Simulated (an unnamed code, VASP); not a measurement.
**PbO: VASP beside the unnamed code**

```
Pb O
1.0
     3.99000    0.00000    0.00000
     0.00000    3.99000    0.00000
     0.00000    0.00000    5.01000
Pb O
2 2
Direct
  0.50000 0.00000 0.76000
  0.00000 0.50000 0.24000
  0.50000 0.50000 0.00000
  0.00000 0.00000 0.00000
```

Alike in both runs: functional r2SCAN50; dispersion D3(BJ); k mesh 5 × 5 × 4; occupations fermi-dirac, width 0.1 eV; no spin polarisation.

```csv
,VASP,unnamed code
version,VASP 6.6.1,unnamed code
potentials or method,"VASP PAW PBE potentials, release 64 (Pb_d, O)",unnamed-code PAW
plane-wave cutoff (eV),580,500
valence electrons in the cell,40,40
task,single point,optical spectrum
```

```csv
,VASP,unnamed code,unnamed code less VASP
gap on the k mesh at the Fermi level (eV),4.49,4.46,-0.032
least direct gap on the mesh (eV),5.81,5.82,+0.005
```

VASP's potentials were made for PBE, not for r2SCAN50.

Neither program's run includes spin-orbit coupling. Noted on the unnamed code's run: this version of the program is known to err on some quantities of such runs, which are left out of the summary and shouldn't be taken from the log; odd divisions of the mesh miss points on the zone boundary, where band edges often lie, so the gap on the mesh can be too wide.

Run times:

|  | VASP | unnamed code |
| --- | --- | --- |
| wall time | not given | 188 s |
| run on | 4 cores (one MPI rank each) | 2 threads |
| processor | AMD EPYC 7R13 (Zen 3) | Intel Xeon at 2.5 GHz (Skylake/Cascade Lake) |
| launch command | `mpirun -np 4 vasp_std > vasp.out` | `dft run input.yaml --threads 2 --pin off --max-ram 5632MiB --backend cpu --events-out ev --progress --plain --runs-dir out` |

Each run was timed once on a host shared with other jobs, which can slow it. A run may also have computed things that aren't shown. The unnamed code was a development build. These times show the scale of the cost.
